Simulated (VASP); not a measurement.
# Ni3O4 (Amm2) in VASP: notebook

The runs below take Ni3O4 through single point, with PBEsol.

Program: VASP 6.6.1. These are calculated values, not measurements. Logs are shortened: lines on timing, memory, paths and dates and some standing lists are left out, and cuts for length are marked.

**1. The cell of the first run**

Symmetry: Amm2, No. 38, orthorhombic system. Conventional cell: a = 2.847 Å, b = 7.848 Å, c = 5.848 Å, α = 90.00°, β = 90.00°, γ = 90.00°. Ni (site symmetry m) has 6 O at 1.97 to 2.04 Å within 2.6 Å. Within 2.4 Å of Ni (site symmetry mm2) lie 6 O at 1.79 to 2.00 Å. Within 3.0 Å of O (site symmetry mm2) lie 4 Ni at 1.97 to 2.00 Å and 11 O at 2.48 to 2.96 Å. Within 2.5 Å of O (site symmetry mm2) lie 4 Ni at 1.79 to 1.98 Å and 1 O at 2.48 Å. O (site symmetry m) has 5 Ni at 1.86 to 2.04 Å within 2.5 Å.

**2. Single point, PBEsol (atoms displaced along a vibrational mode)**

Input file INCAR:

```
ALGO = Fast
EDIFF = 1E-7
ENCUT = 520
GGA = PS
ISIF = 2
ISMEAR = 0
LASPH = T
LCHARG = F
LREAL = F
LWAVE = F
NBANDS = 36
NELM = 60
PREC = Accurate
SIGMA = 0.15
```

Input file KPOINTS:

```
k-points
0
Gamma
  8 8 14
```

Input file POSCAR:

```
Ni3O4
1.0
    2.9242323582     -3.9238236797      0.0000000000
    2.9242323582      3.9238236797      0.0000000000
    0.0000000000      0.0000000000      2.8472645958
Ni O
3 4
Direct
    0.4994387951      0.0006015007      0.5000000000
    0.0006015007      0.4994387951      0.5000000000
    0.0095790614      0.0095790614      0.0000000000
    0.7699354529      0.7699354529      0.5000000000
    0.1941576877      0.1941576877      0.5000000000
    0.2374732500      0.7631443554      0.0000000000
    0.7631443554      0.2374732500      0.0000000000
```

Potentials or basis: VASP PAW PBE potentials, release 64 (Ni, O).

Launch:

```console
cat potpaw_PBE.64/Ni/POTCAR potpaw_PBE.64/O/POTCAR > POTCAR
mpirun -np 1 vasp_std > vasp.out
```

OUTCAR:

```text
EDIFF = 1E-7
   ENCUT = 520
   GGA = PS
   ISIF = 2
   ISMEAR = 0
   LASPH = T
   LREAL = F
   NELM = 60
   PREC = Accurate

 ion  position               nearest neighbor table
   1  0.499  0.001  0.500-   4 1.97   5 1.98   6 2.04   6 2.04   7 2.04   7 2.04   3 2.80   3 2.80
                             3 2.86   3 2.86   2 2.92   2 2.92
   2  0.001  0.499  0.500-   4 1.97   5 1.98   7 2.04   7 2.04   6 2.04   6 2.04   3 2.80   3 2.80
                             3 2.86   3 2.86   1 2.92   1 2.92
   3  0.010  0.010  0.000-   5 1.79   5 1.79   7 1.86   6 1.86   4 2.00   4 2.00   1 2.80   2 2.80
                             1 2.80   2 2.80   2 2.86   2 2.86   1 2.86   1 2.86
   4  0.770  0.770  0.500-   1 1.97   2 1.97   3 2.00   3 2.00
   5  0.194  0.194  0.500-   3 1.79   3 1.79   1 1.98   2 1.98
   6  0.237  0.763  0.000-   3 1.86   1 2.04   1 2.04   2 2.04   2 2.04
   7  0.763  0.237  0.000-   3 1.86   2 2.04   2 2.04   1 2.04   1 2.04

  LATTYP: Found a base centered orthorhombic cell.
 ALAT       =     5.8484647164
 B/A-ratio  =     1.3418303332
 C/A-ratio  =     0.4868396637

  Lattice vectors:

 A1 = (   2.9242323582,  -3.9238236797,   0.0000000000)
 A2 = (   2.9242323582,   3.9238236797,   0.0000000000)
 A3 = (   0.0000000000,   0.0000000000,   2.8472645958)

Analysis of symmetry for initial positions (statically):
=====================================================================
 Subroutine PRICEL returns:
 Original cell was already a primitive cell.

 Routine SETGRP: Setting up the symmetry group for a
 base centered orthorhombic supercell.

 Subroutine GETGRP returns: Found  4 space group operations
 (whereof  4 operations were pure point group operations)
 out of a pool of  8 trial point group operations.

The static configuration has the point symmetry C_2v.

Analysis of symmetry for dynamics (positions and initial velocities):
=====================================================================
 Subroutine PRICEL returns:
 Original cell was already a primitive cell.

 Routine SETGRP: Setting up the symmetry group for a
 base centered orthorhombic supercell.

 Subroutine GETGRP returns: Found  4 space group operations
 (whereof  4 operations were pure point group operations)
 out of a pool of  8 trial point group operations.

The dynamic configuration has the point symmetry C_2v.

 Subroutine INISYM returns: Found  4 space group operations
 (whereof  4 operations are pure point group operations),
 and found     1 'primitive' translations

----------------------------------------------------------------------------------------

                                     Primitive cell

  volume of cell :      65.3400

  direct lattice vectors                    reciprocal lattice vectors
     2.924232358 -3.923823680  0.000000000     0.170985045 -0.127426725  0.000000000
     2.924232358  3.923823680  0.000000000     0.170985045  0.127426725  0.000000000
     0.000000000  0.000000000  2.847264596     0.000000000  0.000000000  0.351214285

  length of vectors
     4.893621068  4.893621068  2.847264596     0.213245060  0.213245060  0.351214285

  position of ions in fractional coordinates (direct lattice)
     0.499438795  0.000601501  0.500000000
     0.000601501  0.499438795  0.500000000
     0.009579061  0.009579061  0.000000000
     0.769935453  0.769935453  0.500000000
     0.194157688  0.194157688  0.500000000
     0.237473250  0.763144355  0.000000000
     0.763144355  0.237473250  0.000000000

  ion indices of the primitive-cell ions
   primitive index   ion index
                 1           1
                 2           2
                 3           3
                 4           4
                 5           5
                 6           6
                 7           7

----------------------------------------------------------------------------------------

 KPOINTS: k-points

Automatic generation of k-mesh.
 Grid dimensions read from file:
 generate k-points for:    8    8   14

 Generating k-lattice:

  Cartesian coordinates                     Fractional coordinates (reciprocal lattice)
     0.021373131 -0.015928341  0.000000000     0.125000000  0.000000000  0.000000000
     0.021373131  0.015928341  0.000000000     0.000000000  0.125000000  0.000000000
     0.000000000  0.000000000  0.025086735     0.000000000  0.000000000  0.071428571

  Length of vectors
     0.026655633  0.026655633  0.025086735

  Shift w.r.t. Gamma in fractional coordinates (k-lattice)
     0.000000000  0.000000000  0.000000000

 Subroutine IBZKPT returns following result:
 ===========================================

 Found    168 irreducible k-points:

 Following reciprocal coordinates:
            Coordinates               Weight
  0.000000  0.000000  0.000000      1.000000
  0.125000  0.000000  0.000000      4.000000
  0.250000  0.000000  0.000000      4.000000
  0.375000 -0.000000  0.000000      4.000000
  0.500000  0.000000  0.000000      2.000000
  0.125000  0.125000  0.000000      2.000000
[... 16 lines left out ...]
  0.125000  0.000000  0.071429      8.000000
  0.250000  0.000000  0.071429      8.000000
 [... further k-points ...]
   k-points           NKPTS =    168   k-points in BZ     NKDIM =    168   number of bands    NBANDS=     36
   number of dos      NEDOS =    301   number of ions     NIONS =      7
   total plane-waves  NPLWV =  31104
   dimension x,y,z NGX =    36 NGY =   36 NGZ =   24
   dimension x,y,z NGXF=    72 NGYF=   72 NGZF=   48
   ions per type =               3   4
   NGX,Y,Z   is equivalent  to a cutoff of  12.23, 12.23, 14.01 a.u.
   NGXF,Y,Z  is equivalent  to a cutoff of  24.46, 24.46, 28.03 a.u.
 SYSTEM =  unknown system
   PREC   = accura    normal or accurate (medium, high low for compatibility)
   ISTART =      0    job   : 0-new  1-cont  2-samecut
   ICHARG =      2    charge: 1-file 2-atom 10-const
   ISPIN  =      1    spin polarized calculation?
   LNONCOLLINEAR =      F non collinear calculations
   LSORBIT =      F    spin-orbit coupling
   LASPH  =      T    aspherical Exc in radial PAW
   ENCUT  =  520.0 eV  38.22 Ry    6.18 a.u.   9.10  9.10  5.29*2*pi/ulx,y,z
   NELM   =     60;   NELMIN=  2; NELMDL= -5     # of ELM steps
   EDIFF  = 0.1E-06   stopping-criterion for ELM
   LREAL  =      F    real-space projection
   EDIFFG = 0.1E-05   stopping-criterion for IOM
   NSW    =      0    number of steps for IOM
   IBRION =     -1    ionic relax: 0-MD 1-quasi-New 2-CG
   NFREE  =      0    steps in history (QN), initial steepest desc. (CG)
   ISIF   =      2    stress and relaxation
   ISYM   =      2    0-nonsym 1-usesym 2-fastsym
   POTIM  = 0.5000    time-step for ionic-motion
   TEBEG  =    0.0;   TEEND  =   0.0 temperature during run
   PSTRESS=    0.0 pullay stress
   NELECT =      54.0000    total number of electrons
   NUPDOWN=      -1.0000    fix difference up-down
   EMIN   =  10.00;   EMAX   =-10.00  energy-range for DOS
   EFERMI =   0.00;   METHOD = LEGACY
   ISMEAR =     0;   SIGMA  =   0.15  broadening in eV -4-tet -1-fermi 0-gaus
   EFERMI_NEDOS =   21; number of points for ismear=-14 and -15
   IALGO  =     68    algorithm
   IMIX   =      4    mixing-type and parameters
     AMIX     =   0.40;   BMIX     =  1.00
     AMIX_MAG =   1.60;   BMIX_MAG =  1.00
  volume/ion in A,a.u.               =       9.33        62.99
  Fermi-wavevector in a.u.,A,eV,Ry     =   1.536313  2.903210 32.113252  2.360257
  Thomas-Fermi vector in A             =   2.642979
   LORBIT       =      0    0 simple, 1 ext, 2 COOP (PROOUT), +10 PAW based schemes
   GGA     = PS    functional components
   LHFCALC =     F    Hartree Fock is set to
   AEXX    =    0.0000 exact exchange contribution
   IVDW    =     0    specifies the selected vdW correction
   LEPSILON=     F    determine dielectric tensor
   LRPA    =     F    only Hartree local field effects (RPA)
 non-spin polarized calculation
 RMM-DIIS sequential band-by-band and
 Gauss-broadening in eV      SIGMA  =   0.15
  energy-cutoff  :      520.00
  volume of cell :       65.34
 maximum number of plane-waves:      1781
   NGX = 19   NGY = 19   NGZ = 11

 number of electron      54.0000028 magnetization

 Free energy of the ion-electron system (eV)
  ---------------------------------------------------
  ext. energy  EPLUGINS =         0.00000000
  ---------------------------------------------------
  free energy    TOTEN  =       -43.93024113 eV

  energy without entropy =      -43.87322962  energy(sigma->0) =      -43.90173538

 E-fermi :   6.4235     XC(G=0): -12.2454

 val. band max:        6.4223380294   @ k =  -0.1250   0.1250   0.4286
 cond. band min:       6.4320114586   @ k =  -0.3750   0.2500   0.2857
 fundamental gap:      0.0096734292
 Fermi energy:         6.4235197252

 k-point     1 :       0.0000    0.0000    0.0000
  band No.  band energies     occupation
      1     -14.5735      2.00000
      2     -12.8182      2.00000
      3     -12.7413      2.00000
      4     -12.0652      2.00000
      5      -2.2285      2.00000
      6      -1.3771      2.00000
[... 28 lines left out ...]
     35      15.6613      0.00000
     36      17.5363      0.00000

 k-point     2 :       0.1250    0.0000    0.0000
  band No.  band energies     occupation
      1     -14.5378      2.00000
      2     -12.8578      2.00000
      3     -12.7457      2.00000
      4     -12.0791      2.00000
      5      -2.1201      2.00000
      6      -1.2895      2.00000
[... 28 lines left out ...]
     35      15.8218      0.00000
     36      17.5177      0.00000

 k-point     3 :       0.2500    0.0000    0.0000
  band No.  band energies     occupation
      1     -14.4420      2.00000
      2     -12.9739      2.00000
      3     -12.7489      2.00000
      4     -12.1080      2.00000
      5      -1.8392      2.00000
      6      -1.0354      2.00000
[... 28 lines left out ...]
     35      16.1346      0.00000
     36      17.5606      0.00000

 k-point     4 :       0.3750   -0.0000    0.0000
  band No.  band energies     occupation
      1     -14.3265      2.00000
      2     -13.1163      2.00000
      3     -12.7495      2.00000
      4     -12.1317      2.00000
      5      -1.5132      2.00000
      6      -0.7053      2.00000
[... 28 lines left out ...]
     35      16.3475      0.00000
     36      17.6883      0.00000

 k-point     5 :       0.5000    0.0000    0.0000
  band No.  band energies     occupation
      1     -14.2695      2.00000
      2     -13.1856      2.00000
      3     -12.7494      2.00000
      4     -12.1403      2.00000
      5      -1.3501      2.00000
      6      -0.6171      2.00000
[... 655 lines left out ...]
 k-point    22 :       0.0000    0.0000    0.0714
  band No.  band energies     occupation
      1     -14.5278      2.00000
      2     -12.8100      2.00000
      3     -12.7304      2.00000
      4     -12.0571      2.00000
      5      -2.1626      2.00000
      6      -1.3136      2.00000
[... 28 lines left out ...]
     35      15.8044      0.00000
     36      17.5057      0.00000

 k-point    23 :       0.1250    0.0000    0.0714
  band No.  band energies     occupation
      1     -14.4927      2.00000
      2     -12.8463      2.00000
      3     -12.7365      2.00000
      4     -12.0708      2.00000
      5      -2.0586      2.00000
      6      -1.2291      2.00000
[... 28 lines left out ...]
     35      15.9640      0.00000
     36      17.4958      0.00000

 k-point    24 :       0.2500    0.0000    0.0714
  band No.  band energies     occupation
      1     -14.3988      2.00000
      2     -12.9566      2.00000
      3     -12.7413      2.00000
      4     -12.0996      2.00000
      5      -1.7879      2.00000
      6      -0.9874      2.00000
[... 28 lines left out ...]
     35      16.2613      0.00000
     36      17.5662      0.00000

 [... further k-points ...]
[... 5 lines left out ...]
  --------------------------------------------------------------------------------------
  -------------------------------------------------------------------------------------
  Total        0.5339945     -0.0592166      1.8888200      0.0000000      0.0000000      0.0000000
  in kB       13.0938742     -1.4520271     46.3150316      0.0000000      0.0000000      0.0000000
  external PRESSURE =      19.3189596 kB  Pullay stress =       0.0000000 kB

 VOLUME and BASIS-vectors are now :
 -----------------------------------------------------------------------------
  energy-cutoff  :      520.00
  volume of cell :       65.34
      direct lattice vectors                 reciprocal lattice vectors
     2.924232358 -3.923823680  0.000000000     0.170985045 -0.127426725  0.000000000
     2.924232358  3.923823680  0.000000000     0.170985045  0.127426725  0.000000000
     0.000000000  0.000000000  2.847264596     0.000000000  0.000000000  0.351214285

 POSITION                                       TOTAL-FORCE (eV/Angst)
 -----------------------------------------------------------------------------------
      1.46223     -1.95735      1.42363        -0.000041     -0.342309      0.000000
      1.46223      1.95735      1.42363        -0.000041      0.342309      0.000000
      0.05602      0.00000      0.00000        -3.947934      0.000000      0.000000
      4.50294      0.00000      1.42363         1.497639      0.000000      0.000000
      1.13552      0.00000      1.42363         2.540386      0.000000      0.000000
      2.92604      2.06264      0.00000        -0.045005     -0.061684      0.000000
      2.92604     -2.06264      0.00000        -0.045005      0.061684      0.000000
 -----------------------------------------------------------------------------------
    total drift:                                0.000339     -0.000000      0.000000

  FREE ENERGIE OF THE ION-ELECTRON SYSTEM (eV)
  ---------------------------------------------------
  free  energy   TOTEN  =       -43.9302411323 eV

  energy  without entropy=      -43.8732296248  energy(sigma->0) =      -43.90173538
```

It took 12 min on 1 thread of Oxide Virtual Turin-like, shared host; peak memory 0.36 GiB.

What came out:

* Free energy: -43.9302 eV
* Pressure: 1.9 GPa
* Largest force: 3.948 eV/Å
* Band gap on the k mesh: zero (bands 27 and 28 overlap by 0.31 eV)

Forces on the atoms (eV/Å):
```
Ni   0.000 -0.342  0.000
Ni   0.000  0.342  0.000
Ni  -3.948  0.000  0.000
O    1.498  0.000  0.000
O    2.540  0.000  0.000
O   -0.045 -0.062  0.000
O   -0.045  0.062  0.000
```

Stress tensor (GPa, compression positive):
```
 1.31  0.00  0.00
 0.00 -0.15  0.00
 0.00  0.00  4.63
```

Caveat: the cell differs from its parent crystal (atoms displaced along a vibrational mode); the PAW data sets were made with another functional, which shifts forces and pressure a little; the run has no spin polarisation; semilocal functionals often make such compounds metallic where correlation or magnetic order opens a gap, which also shifts bond lengths.

**3. Single point, PBEsol (atoms displaced along a vibrational mode)**

Input file INCAR:

```
ALGO = Fast ; EDIFF = 1E-6
ENCUT = 520 ; GGA = PS
ISIF = 2 ; ISMEAR = 0
LASPH = T ; LCHARG = F
LREAL = F ; LWAVE = F
NBANDS = 36 ; NELM = 60
PREC = Accurate ; SIGMA = 0.15
```

KPOINTS is that of step 2.

Input file POSCAR:

```
Ni3O4
1.0
    2.9242323582     -3.9238236797      0.0000000000
    2.9242323582      3.9238236797      0.0000000000
    0.0000000000      0.0000000000      2.8472645958
Ni O
3 4
Direct
    0.4995991393      0.0004296434      0.5000000000
    0.0004296434      0.4995991393      0.5000000000
    0.0068421867      0.0068421867      0.0000000000
    0.7750650043      0.7750650043      0.5000000000
    0.1992872391      0.1992872391      0.5000000000
    0.2373850206      0.7630561260      0.0000000000
    0.7630561260      0.2373850206      0.0000000000
```

Potentials or basis: VASP PAW PBE potentials, release 64 (Ni, O).

Launch:

```console
cat potpaw_PBE.64/Ni/POTCAR potpaw_PBE.64/O/POTCAR > POTCAR
mpirun -np 1 vasp_std > vasp.out
```

It took 13 min on 1 thread of Oxide Virtual Turin-like, shared host; peak memory 0.36 GiB.

The run converged. Its results:

```
Free energy            : -44.0903 eV
Pressure               : 1.1 GPa
Largest force          : 2.865 eV/Å
Band gap on the k mesh : zero (bands 27 and 28 overlap by 0.31 eV)
```

Forces on the atoms (eV/Å):
```
Ni  -0.002 -0.239  0.000
Ni  -0.002  0.239  0.000
Ni  -2.865  0.000  0.000
O    1.168  0.000  0.000
O    1.761  0.000  0.000
O   -0.030 -0.059  0.000
O   -0.030  0.059  0.000
```

Stress tensor (GPa, compression positive):
```
0.78 0.00 0.00
0.00 0.08 0.00
0.00 0.00 2.49
```

Levels at points of the mesh, in eV from the Fermi level:
```csv
k point,band 24,band 25,band 26,band 27,band 28,band 29,band 30,band 31
"(0.00, 0.00, 0.00)",-1.36,-1.08,-1.01,-0.74,0.75,1.07,1.38,1.69
"(0.50, 0.00, 0.00)",-1.05,-0.95,0.09,0.09,0.19,0.21,0.76,0.92
"(0.50, 0.50, 0.00)",-1.00,-0.98,-0.74,-0.33,-0.10,-0.06,0.75,1.28
"(0.00, 0.00, 0.50)",-1.01,-0.85,-0.57,-0.24,0.10,0.19,0.24,1.37
"(0.50, 0.00, 0.50)",-0.84,-0.81,0.09,0.11,0.17,0.21,0.57,0.59
"(0.50, 0.50, 0.50)",-1.00,-0.84,-0.83,-0.69,0.57,0.79,1.47,1.68
```

Caveat: the cell differs from its parent crystal (atoms displaced along a vibrational mode); the PAW data sets were made with another functional, which shifts forces and pressure a little; the run has no spin polarisation; semilocal functionals often make such compounds metallic where correlation or magnetic order opens a gap, which also shifts bond lengths. Spin polarisation is off, so any magnetic state and its effect on volume and gap are missing.
